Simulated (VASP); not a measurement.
# Al6SiAs8 (a cell with a defect) in VASP: a series of runs

The runs below take Al6SiAs8 (a cell with a defect) through single point, with PBE.

All numbers are computed with VASP 6.6.1; they aren't measurements. Logs are shortened: lines on timing, memory, paths and dates and some standing lists are left out, and cuts for length are marked.

## (1) The cell of the first run

The cell holds a defect, 15 atoms: a = 8.005 Å, b = 6.932 Å, c = 6.578 Å, α = 90.00°, β = 90.00°, γ = 90.00°.

## (2) Single point, PBE, collinear spin, zero start

File INCAR:

```
SYSTEM = Al6SiAs8
PREC = Accurate
ENCUT = 520
EDIFF = 1E-6
ISMEAR = 0
SIGMA = 0.02
LREAL = Auto
LASPH = .TRUE.
NELM = 150
ALGO = Normal
ISIF = 2
LWAVE = .FALSE.
LCHARG = .FALSE.
ISPIN = 2
MAGMOM = 0 0 0 0 0 0 0 0 0 0 0 0 0 0 0
LORBIT = 11
GGA = PE
NELECT = 63.0
NBANDS = 48
```

File KPOINTS:

```
regular mesh
0
G
  2 2 2
  0 0 0
```

File POSCAR:

```
Al6SiAs8
1.0
   -4.0023940000     -6.9323500000      0.0000000000
    6.0035910000     -3.4661750000      0.0000000000
    0.0000000000      0.0000000000      6.5778050000
Al Si As
6 1 8
Direct
    0.4837451385      0.3405039817      0.0240490559
    0.2414631823      0.8853046105     -0.0118498496
    0.0088259567      0.3532205902      0.0216687786
    0.0008363737      0.6247976415      0.5091809502
    0.7396461098      0.8651312443     -0.0086121434
    0.7420124434      0.1761974044      0.5024454206
    0.4983907035      0.8081121717      0.5180638526
    0.4589413678      0.3013326819      0.3975040306
    0.4886494421      0.6972201462      0.8633621702
    0.2714399572      0.7004828703      0.3249533849
    0.2443510310      0.2047669637      0.8343947563
    0.0182672122      0.2904381029      0.3936933369
   -0.0081379697      0.6889557665      0.8799018822
    0.7669960956      0.8283943012      0.3693241134
    0.7462577044      0.2028055140      0.8810341748
```

Potentials or basis: VASP PAW PBE potentials, release 64 (Al, Si, As).

Launch:

```bash
$ cat potpaw_PBE.64/Al/POTCAR potpaw_PBE.64/Si/POTCAR potpaw_PBE.64/As/POTCAR > POTCAR
$ mpirun -np 1 vasp_std > vasp.out
```

OUTCAR:

```text
SYSTEM = Al6SiAs8
   PREC = Accurate
   ENCUT = 520
   EDIFF = 1E-6
   ISMEAR = 0
   LREAL = Auto
   LASPH = .TRUE.
   NELM = 150
   ISIF = 2
   ISPIN = 2
   LORBIT = 11
   GGA = PE
   NELECT = 63.0

 ion  position               nearest neighbor table
   1  0.484  0.341  0.024-  11 2.47   8 2.48  15 2.49   9 2.69
   2  0.241  0.885  0.988-  11 2.43   9 2.51  13 2.52  10 2.57
   3  0.009  0.353  0.022-  11 2.48  12 2.49  13 2.51  15 2.52
   4  0.001  0.625  0.509-  12 2.44  13 2.48  14 2.52  10 2.54
   5  0.740  0.865  0.991-  15 2.45   9 2.47  13 2.47  14 2.51
   6  0.742  0.176  0.502-  12 2.46  15 2.50   8 2.52  14 2.57   7 3.21
   7  0.498  0.808  0.518-  10 2.34  14 2.37   9 2.40   6 3.21
   8  0.459  0.301  0.398-   1 2.48   6 2.52
   9  0.489  0.697  0.863-   7 2.40   5 2.47   2 2.51   1 2.69
  10  0.271  0.700  0.325-   7 2.34   4 2.54   2 2.57
  11  0.244  0.205  0.834-   2 2.43   1 2.47   3 2.48
  12  0.018  0.290  0.394-   4 2.44   6 2.46   3 2.49
  13  0.992  0.689  0.880-   5 2.47   4 2.48   3 2.51   2 2.52
  14  0.767  0.828  0.369-   7 2.37   5 2.51   4 2.52   6 2.57
  15  0.746  0.203  0.881-   5 2.45   1 2.49   6 2.50   3 2.52

  LATTYP: Found a simple orthorhombic cell.
 ALAT       =     6.5778050000
 B/A-ratio  =     1.0539001719
 C/A-ratio  =     1.2169391169

  Lattice vectors:

 A1 = (   0.0000000000,   0.0000000000,  -6.5778050000)
 A2 = (   6.0035910000,  -3.4661750000,   0.0000000000)
 A3 = (  -4.0023940000,  -6.9323500000,   0.0000000000)

Analysis of symmetry for initial positions (statically):
=====================================================================
 Subroutine PRICEL returns:
 Original cell was already a primitive cell.

 Routine SETGRP: Setting up the symmetry group for a
 simple orthorhombic supercell.

 Subroutine GETGRP returns: Found  1 space group operations
 (whereof  1 operations were pure point group operations)
 out of a pool of  8 trial point group operations.

The static configuration has the point symmetry C_1 .

Analysis of symmetry for dynamics (positions and initial velocities):
=====================================================================
 Subroutine PRICEL returns:
 Original cell was already a primitive cell.

 Routine SETGRP: Setting up the symmetry group for a
 simple orthorhombic supercell.

 Subroutine GETGRP returns: Found  1 space group operations
[... 553 lines left out ...]
 Fermi energy:         3.8656133545

 spin component 2

 k-point     1 :       0.0000    0.0000    0.0000
  band No.  band energies     occupation
      1      -8.6913      1.00000
      2      -7.4147      1.00000
      3      -7.3470      1.00000
      4      -7.1033      1.00000
      5      -6.9501      1.00000
      6      -6.4631      1.00000
[... 357 lines left out ...]
     42       7.2942      0.00000
     43       7.3803      0.00000
 [bands above 43 left out]

------------------------ aborting loop because EDIFF is reached ----------------------------------------

  FORCE on cell =-STRESS in cart. coord.  units (eV):
  Direction    XX          YY          ZZ          XY          YZ          ZX
  --------------------------------------------------------------------------------------
  -------------------------------------------------------------------------------------
  Total        3.3925286      6.8854355      6.8782376      0.7107596     -0.5134888      2.3047480
  in kB       14.8909632     30.2225209     30.1909267      3.1197657     -2.2538773     10.1163237
  external PRESSURE =      25.1014703 kB  Pullay stress =       0.0000000 kB

 VOLUME and BASIS-vectors are now :
 -----------------------------------------------------------------------------
  energy-cutoff  :      520.00
  volume of cell :      365.02
      direct lattice vectors                 reciprocal lattice vectors
    -4.002394000 -6.932350000  0.000000000    -0.062462616 -0.108188421  0.000000000
     6.003591000 -3.466175000  0.000000000     0.124925232 -0.072125614  0.000000000
     0.000000000  0.000000000  6.577805000     0.000000000  0.000000000  0.152026398

 POSITION                                       TOTAL-FORCE (eV/Angst)
 -----------------------------------------------------------------------------------
      0.10811     -4.53374      0.15819         0.040845      0.091008     -0.115998
      4.34858     -4.74253      6.49986        -0.203108      0.005503      0.124935
      2.08527     -1.28551      0.14253        -0.044351      0.039832     -0.025004
      3.74768     -2.17146      3.34929        -0.083627     -0.135744      0.030684
      2.23354     -8.12618      6.52116        -0.010430     -0.016242      0.021253
     -1.91201     -5.75462      3.30499         0.105574      0.174293     -0.091736
      2.85682     -6.25608      3.40772         0.276656      0.093818     -0.032556
     -0.02779     -4.22601      2.61470        -0.164355      0.025230      0.008598
      2.23006     -5.80418      5.67903        -0.016514     -0.061352     -0.059743
      3.11900     -4.30971      2.13748         0.136478     -0.183844      0.086672
      0.25135     -2.40369      5.48849        -0.134393      0.156378      0.038505
      1.67056     -1.13334      2.58964         0.147539     -0.054619     -0.040428
      0.16639     -9.26398      5.78782        -0.106548     -0.061450      0.033578
      1.90352     -8.18845      2.42934         0.146227     -0.090712      0.047586
     -1.76926     -5.87628      5.79527        -0.089992      0.017902     -0.026345
 -----------------------------------------------------------------------------------
    total drift:                               -0.009648      0.020612     -0.007944

  FREE ENERGIE OF THE ION-ELECTRON SYSTEM (eV)
  ---------------------------------------------------
  free  energy   TOTEN  =       -63.5850108511 eV

  energy  without entropy=      -63.5850108511  energy(sigma->0) =      -63.58501085

 total charge

# of ion       s       p       d       tot
------------------------------------------
    1        0.421   0.340   0.000   0.761
    2        0.417   0.347   0.000   0.764
    3        0.411   0.356   0.000   0.768
    4        0.416   0.354   0.000   0.770
    5        0.409   0.368   0.000   0.777
    6        0.415   0.352   0.000   0.766
    7        0.793   0.778   0.000   1.571
    8        1.287   1.403   0.023   2.713
    9        1.215   1.600   0.032   2.847
   10        1.245   1.515   0.031   2.791
   11        1.246   1.560   0.026   2.833
   12        1.250   1.541   0.028   2.818
   13        1.197   1.660   0.025   2.882
   14        1.217   1.606   0.034   2.857
   15        1.202   1.653   0.026   2.880
--------------------------------------------------
tot         13.142  15.432   0.225  28.799

 magnetization (x)

# of ion       s       p       d       tot
------------------------------------------
    1       -0.000  -0.000   0.000  -0.000
    2        0.000   0.000   0.000   0.000
    3       -0.000  -0.000   0.000  -0.000
    4       -0.000  -0.000   0.000  -0.000
    5       -0.000  -0.000   0.000  -0.000
    6       -0.000  -0.000   0.000  -0.000
    7        0.000   0.000   0.000   0.000
    8       -0.000  -0.000  -0.000  -0.000
    9        0.000   0.000  -0.000   0.000
   10        0.000   0.000   0.000   0.000
   11       -0.000  -0.000  -0.000  -0.000
   12        0.000  -0.000   0.000  -0.000
   13        0.000   0.000   0.000   0.000
   14        0.000   0.000   0.000   0.000
   15        0.000   0.000  -0.000   0.000
--------------------------------------------------
tot          0.000  -0.000  -0.000   0.000
```

OSZICAR:

```text
N       E                     dE             d eps       ncg     rms          rms(c)
DAV:   1     0.213489394693E+03    0.21349E+03   -0.22795E+04  1536   0.106E+03
DAV:   2    -0.435438953435E+02   -0.25703E+03   -0.24093E+03  1896   0.160E+02
DAV:   3    -0.647586646621E+02   -0.21215E+02   -0.20878E+02  1928   0.452E+01
DAV:   4    -0.651986120880E+02   -0.43995E+00   -0.43830E+00  1880   0.741E+00
DAV:   5    -0.652085612296E+02   -0.99491E-02   -0.99458E-02  2016   0.116E+00    0.875E+00
DAV:   6    -0.637476989506E+02    0.14609E+01   -0.22087E+00  1896   0.443E+00    0.498E+00
DAV:   7    -0.635876544292E+02    0.16004E+00   -0.10426E+00  1840   0.283E+00    0.196E+00
DAV:   8    -0.635813338735E+02    0.63206E-02   -0.64829E-02  1872   0.903E-01    0.600E-01
DAV:   9    -0.635839028518E+02   -0.25690E-02   -0.14463E-02  1816   0.395E-01    0.173E-01
DAV:  10    -0.635845976551E+02   -0.69480E-03   -0.19036E-03  1912   0.149E-01    0.886E-02
DAV:  11    -0.635848801145E+02   -0.28246E-03   -0.38367E-04  1776   0.669E-02    0.485E-02
DAV:  12    -0.635849839090E+02   -0.10379E-03   -0.10177E-04  1824   0.343E-02    0.212E-02
DAV:  13    -0.635850041748E+02   -0.20266E-04   -0.17310E-05  1840   0.145E-02    0.816E-03
DAV:  14    -0.635850098549E+02   -0.56801E-05   -0.79721E-06  1840   0.977E-03    0.370E-03
DAV:  15    -0.635850108511E+02   -0.99620E-06   -0.14097E-06  1280   0.425E-03
   1 F= -.63585011E+02 E0= -.63585011E+02  d E =-.127656E-10  mag=    -0.0000
```

stdout:

```text
POSCAR found type information on POSCAR AlSiAs
 POSCAR found :  3 types and      15 ions
 scaLAPACK will be used
 LDA part: xc-table for (Slater+PW92), standard interpolation
 POSCAR, INCAR and KPOINTS ok, starting setup
 FFT: planning ... GRIDC
 FFT: planning ... GRID_SOFT
 FFT: planning ... GRID
 WAVECAR not read
 entering main loop
 the old and the new charge density differ
 old charge density:    62.00000 new   63.00000
    0.875E+00
```

Run time: 6.9 min. Hardware: 1 thread of AMD EPYC 7R43 (Zen 3), shared host; peak memory 0.56 GiB.

What came out:

| Item | Value |
| --- | --- |
| Free energy | -63.5850 eV |
| Largest force | 0.294 eV/Å |
| Net moment | 0.00 μB per cell |
| Valence electrons inside the program's atomic spheres | Al 0.76, 0.77, 0.78 (each value once); Si 1.57; As 2.71, 2.85, 2.79, 2.83, 2.82, 2.88, 2.86 (each value once) |

Forces on the atoms (eV/Å):
```
Al   0.041  0.091 -0.116
Al  -0.203  0.006  0.125
Al  -0.044  0.040 -0.025
Al  -0.084 -0.136  0.031
Al  -0.010 -0.016  0.021
Al   0.106  0.174 -0.092
Si   0.277  0.094 -0.033
As  -0.164  0.025  0.009
As  -0.017 -0.061 -0.060
As   0.136 -0.184  0.087
As  -0.134  0.156  0.039
As   0.148 -0.055 -0.040
As  -0.107 -0.061  0.034
As   0.146 -0.091  0.048
As  -0.090  0.018 -0.026
```

Caveat: the k points lie up to 0.48 Å⁻¹ apart; the cell carries a net charge on a neutralising background, which shifts energy and pressure; the cell is charged against a uniform background, so pressure and absolute levels hang on convention; no moment was typed at the start, so none could form.

## (3) Single point, PBE, collinear spin, zero start

File INCAR:

```
SYSTEM = Al6SiAs8
PREC = Accurate
ENCUT = 520
EDIFF = 1E-6
ISMEAR = 0
SIGMA = 0.02
LREAL = Auto
LASPH = .True.
NELM = 150
ALGO = Normal
ISIF = 2
LWAVE = .False.
LCHARG = .False.
ISPIN = 2
MAGMOM = 0 0 0 0 0 0 0 0 0 0 0 0 0 0 0
LORBIT = 11
GGA = PE
NBANDS = 48
NELECT = 63.0
```

File KPOINTS:

```
regular mesh
0
Gamma
  2 2 2
  0 0 0
```

File POSCAR:

```
Al6SiAs8
1.0
   -4.0023940000     -6.9323500000      0.0000000000
    6.0035910000     -3.4661750000      0.0000000000
    0.0000000000      0.0000000000      6.5778050000
Al Si As
6 1 8
Direct
    0.4758644559      0.3378476387     -0.0070541769
    0.2554604033      0.8527723133      0.0039657606
   -0.0019582956      0.3406223258      0.0150842112
    0.0105555644      0.6478750014      0.5122664780
    0.7478102972      0.8547310179     -0.0014915310
    0.7151160196      0.1946466816      0.4960153121
    0.5038369052      0.8653802044      0.5373888402
    0.4309144062      0.3400600131      0.3651192153
    0.5025860930      0.6899949652      0.8569764534
    0.2964076103      0.6952787158      0.3530505997
    0.2323460220      0.1715458839      0.8472651591
   -0.0136540100      0.3206671261      0.3886934927
    0.0010647518      0.6783029617      0.8854646801
    0.7732418916      0.8495954684      0.3740203609
    0.7384786681      0.1892883093      0.8737163841
```

Potentials or basis: VASP PAW PBE potentials, release 64 (Al, Si, As).

Launch:

```bash
$ cat potpaw_PBE.64/Al/POTCAR potpaw_PBE.64/Si/POTCAR potpaw_PBE.64/As/POTCAR > POTCAR
$ mpirun -np 1 vasp_std > vasp.out
```

Wall time 7.5 min (1 thread of AMD EPYC 7R43 (Zen 3), shared host); peak memory 0.55 GiB.

Results (log left out):

```
Free energy                                           : -63.8085 eV
Largest force                                         : 0.098 eV/Å
Net moment                                            : 0.00 μB per cell
Valence electrons inside the program's atomic spheres : Al 0.77, 0.78, 0.76 (each value once); Si 1.58; As 2.71, 2.87, 2.80, 2.83, 2.84, 2.89, 2.86 (each value once)
```

Forces in eV/Å, atoms in the order of the input:
```
Al   0.024 -0.005 -0.047
Al  -0.060 -0.002  0.047
Al   0.014  0.033 -0.026
Al   0.033 -0.048  0.002
Al  -0.037  0.000  0.035
Al   0.082  0.041 -0.032
Si   0.076 -0.054  0.032
As  -0.002  0.017 -0.002
As  -0.044  0.003 -0.008
As   0.014  0.004  0.000
As  -0.036  0.038 -0.030
As  -0.016  0.025  0.018
As  -0.028 -0.005  0.021
As  -0.017 -0.040 -0.011
As  -0.004 -0.007  0.001
```

Levels at points of the mesh, in eV from the Fermi level:
Spin up:
```tsv
k point	band 27	band 28	band 29	band 30	band 31	band 32	band 33	band 34	band 35	band 36
(0.00, 0.00, 0.00)	-1.07	-1.01	-0.66	-0.53	-0.05	0.11	0.88	1.25	1.82	1.99
(0.50, 0.00, 0.00)	-1.63	-1.25	-1.17	-1.07	-0.67	-0.34	0.68	2.21	2.38	2.65
(0.00, 0.50, 0.00)	-1.39	-1.32	-1.05	-0.83	-0.36	0.16	0.87	1.54	1.85	2.10
(0.50, 0.50, 0.00)	-1.39	-1.31	-1.06	-0.78	-0.69	-0.44	0.80	2.09	2.52	2.62
(0.00, 0.00, 0.50)	-1.10	-0.85	-0.78	-0.63	-0.38	0.29	0.90	1.64	1.72	1.88
(0.50, 0.00, 0.50)	-1.63	-1.42	-1.25	-0.99	-0.43	-0.22	1.00	1.87	1.92	2.47
(0.00, 0.50, 0.50)	-1.67	-1.51	-1.34	-1.29	-0.70	-0.05	0.40	1.26	1.54	1.79
(0.50, 0.50, 0.50)	-1.78	-1.76	-1.28	-1.25	-1.16	0.05	0.62	2.08	2.41	2.43
```
Spin down:
```tsv
k point	band 28	band 29	band 30	band 31	band 32	band 33	band 34	band 35
(0.00, 0.00, 0.00)	-1.01	-0.66	-0.53	-0.05	0.11	0.88	1.25	1.82
(0.50, 0.00, 0.00)	-1.25	-1.17	-1.07	-0.67	-0.34	0.68	2.21	2.38
(0.00, 0.50, 0.00)	-1.32	-1.05	-0.83	-0.36	0.16	0.87	1.54	1.85
(0.50, 0.50, 0.00)	-1.31	-1.06	-0.78	-0.69	-0.44	0.80	2.09	2.52
(0.00, 0.00, 0.50)	-0.85	-0.78	-0.63	-0.38	0.29	0.90	1.64	1.72
(0.50, 0.00, 0.50)	-1.42	-1.25	-0.99	-0.43	-0.22	1.00	1.87	1.92
(0.00, 0.50, 0.50)	-1.51	-1.34	-1.29	-0.70	-0.05	0.40	1.26	1.54
(0.50, 0.50, 0.50)	-1.76	-1.28	-1.25	-1.16	0.05	0.62	2.08	2.41
```

Caveat: the k points lie up to 0.48 Å⁻¹ apart; the cell carries a net charge on a neutralising background, which shifts energy and pressure; the cell is charged against a uniform background, so pressure and absolute levels hang on convention; no moment was typed at the start, so none could form.

## (4) Single point, PBE, collinear spin, zero start

File INCAR:

```
SYSTEM = Al6SiAs8
  PREC = Accurate
  ENCUT = 520
  EDIFF = 1E-6
  ISMEAR = 0
  SIGMA = 0.02
  LREAL = Auto
  LASPH = .True.
  NELM = 150
  ALGO = Normal
  ISIF = 2
  LWAVE = .False.
  LCHARG = .False.
  ISPIN = 2
  MAGMOM = 0 0 0 0 0 0 0 0 0 0 0 0 0 0 0
  LORBIT = 11
  GGA = PE
  NBANDS = 48
  NELECT = 63.0
```

KPOINTS is that of step 3.

File POSCAR:

```
Al6SiAs8
1.0
   -4.0023940000     -6.9323500000      0.0000000000
    6.0035910000     -3.4661750000      0.0000000000
    0.0000000000      0.0000000000      6.5778050000
Al Si As
6 1 8
Direct
    0.4599355483      0.3330232321      0.0249029882
    0.2583349227      0.8625807695      0.0017078646
   -0.0144864040      0.3586537963      0.0131372091
    0.0194865516      0.6663213496      0.5057843764
    0.7489744806      0.8703792392     -0.0058373576
    0.7158775914      0.2156229791      0.4994983889
    0.5041021468      0.8584902616      0.5089281303
    0.4178464191      0.2405303761      0.4080730578
    0.5036979991      0.7050435064      0.8459726307
    0.3018807320      0.6779536831      0.3307600332
    0.2241877761      0.1872605596      0.8506936584
   -0.0175812719      0.3394682987      0.3870509995
    0.0022028018      0.6938046714      0.8791029834
    0.7821854586      0.8722013852      0.3718146099
    0.7278116616      0.2082193853      0.8802588401
```

Launch:

```bash
$ cat potpaw_PBE.64/Al/POTCAR potpaw_PBE.64/Si/POTCAR potpaw_PBE.64/As/POTCAR > POTCAR
$ mpirun -np 1 vasp_std > vasp.out
```

It took 8.3 min on 1 thread of AMD EPYC 7R43 (Zen 3), shared host; peak memory 0.55 GiB.

It converged, with:

```
Free energy                                           : -63.8403 eV
Largest force                                         : 0.272 eV/Å
Net moment                                            : 0.00 μB per cell
Valence electrons inside the program's atomic spheres : Al 0.74, 0.77, 0.78 (each value once); Si 1.56; As 2.70, 2.83, 2.80, 2.85, 2.89, 2.88 (each value once)
```

Forces on the atoms (eV/Å):
```
Al   0.011 -0.016  0.064
Al   0.049  0.008 -0.011
Al  -0.007 -0.026 -0.031
Al   0.026  0.042 -0.008
Al   0.029  0.016 -0.013
Al  -0.046 -0.101  0.002
Si   0.119  0.035 -0.049
As  -0.220  0.076  0.140
As   0.012  0.002 -0.019
As   0.059  0.044 -0.042
As   0.005 -0.041 -0.010
As  -0.069 -0.078  0.009
As   0.040  0.023 -0.024
As   0.008  0.055 -0.002
As  -0.017 -0.042 -0.007
```

Levels at points of the mesh, in eV from the Fermi level:
Spin up:
```
           k point  band 28  band 29  band 30  band 31  band 32  band 33  band 34  band 35  band 36  band 37
(0.00, 0.00, 0.00)    -0.81    -0.50    -0.25     0.09     0.13     0.62     1.39     1.90     2.10     2.45
(0.50, 0.00, 0.00)    -1.20    -1.01    -0.67    -0.65    -0.30     0.62     2.25     2.37     2.85     3.05
(0.00, 0.50, 0.00)    -1.29    -1.13    -0.70    -0.17     0.14     1.01     1.64     1.71     2.24     2.37
(0.50, 0.50, 0.00)    -1.20    -1.01    -0.78    -0.59    -0.11     1.02     1.94     2.42     2.72     2.80
(0.00, 0.00, 0.50)    -0.88    -0.75    -0.54    -0.24     0.30     1.17     1.60     1.89     2.00     2.19
(0.50, 0.00, 0.50)    -1.30    -1.03    -0.99    -0.49    -0.43     1.51     1.80     1.98     2.41     2.78
(0.00, 0.50, 0.50)    -1.40    -1.35    -0.98    -0.84    -0.53     0.33     1.43     1.70     1.90     2.21
(0.50, 0.50, 0.50)    -1.49    -1.24    -1.15    -1.06    -0.49     0.74     2.16     2.47     2.55     2.67
```
Spin down:
```tsv
k point	band 29	band 30	band 31	band 32	band 33	band 34	band 35	band 36
(0.00, 0.00, 0.00)	-0.50	-0.25	0.09	0.13	0.62	1.39	1.90	2.10
(0.50, 0.00, 0.00)	-1.01	-0.67	-0.65	-0.30	0.62	2.25	2.37	2.85
(0.00, 0.50, 0.00)	-1.13	-0.70	-0.17	0.14	1.01	1.64	1.71	2.24
(0.50, 0.50, 0.00)	-1.01	-0.78	-0.59	-0.11	1.02	1.94	2.42	2.72
(0.00, 0.00, 0.50)	-0.75	-0.54	-0.24	0.30	1.17	1.60	1.89	2.00
(0.50, 0.00, 0.50)	-1.03	-0.99	-0.49	-0.43	1.51	1.80	1.98	2.41
(0.00, 0.50, 0.50)	-1.35	-0.98	-0.84	-0.53	0.33	1.43	1.70	1.90
(0.50, 0.50, 0.50)	-1.24	-1.15	-1.06	-0.49	0.74	2.16	2.47	2.55
```

Caveat: the k points lie up to 0.48 Å⁻¹ apart; the cell carries a net charge on a neutralising background, which shifts energy and pressure; the cell is charged against a uniform background, so pressure and absolute levels hang on convention; no moment was typed at the start, so none could form.
